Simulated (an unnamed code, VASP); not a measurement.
# One calculation of BeSn, two programs

```
Be Sn
1.0
     3.31177    0.00000    0.00000
     0.00000    3.31177    0.00000
     0.00000    0.00000    3.31177
Be Sn
1 1
Direct
  0.00000 0.00000 0.00000
  0.50000 0.50000 0.50000
```

Alike in both runs: functional PBE; k mesh 6 × 6 × 6; occupations gaussian, width 0.1 eV; no spin polarisation.

The unnamed code relaxed the structure, and its values are those at the end. VASP's run is a single point on that final structure, the one shown.

|  | VASP | unnamed code |
| --- | --- | --- |
| version | VASP 6.6.1 | unnamed code |
| potentials or method | VASP PAW PBE potentials, release 64 (Be, Sn_d) | scalar-relativistic, plane waves, PAW |
| plane-wave cutoff (eV) | 600 | 420 |
| valence electrons in the cell | 16 | 16 |

|  | VASP | unnamed code | unnamed code less VASP |
| --- | --- | --- | --- |
| gap on the k mesh at the Fermi level (eV) | none | none | - |
| pressure (GPa) | -0.1 | -0.1 | +0.01 |

A gap of «none» marks a metal or a gap that the smearing closes.

How long it took:

- unnamed code: 5.5 s of wall time on 1 thread of an AMD EPYC 7R43 (Zen 3), started by `dft run input.yaml --threads 1 --pin off --max-ram 2560MiB --backend cpu --events-out ev --progress --plain --runs-dir out`.

Each time is that of a single run on a host shared with other jobs, which can slow it. The unnamed code's time covers its whole relaxation, of 5 steps. The unnamed code was a development build.
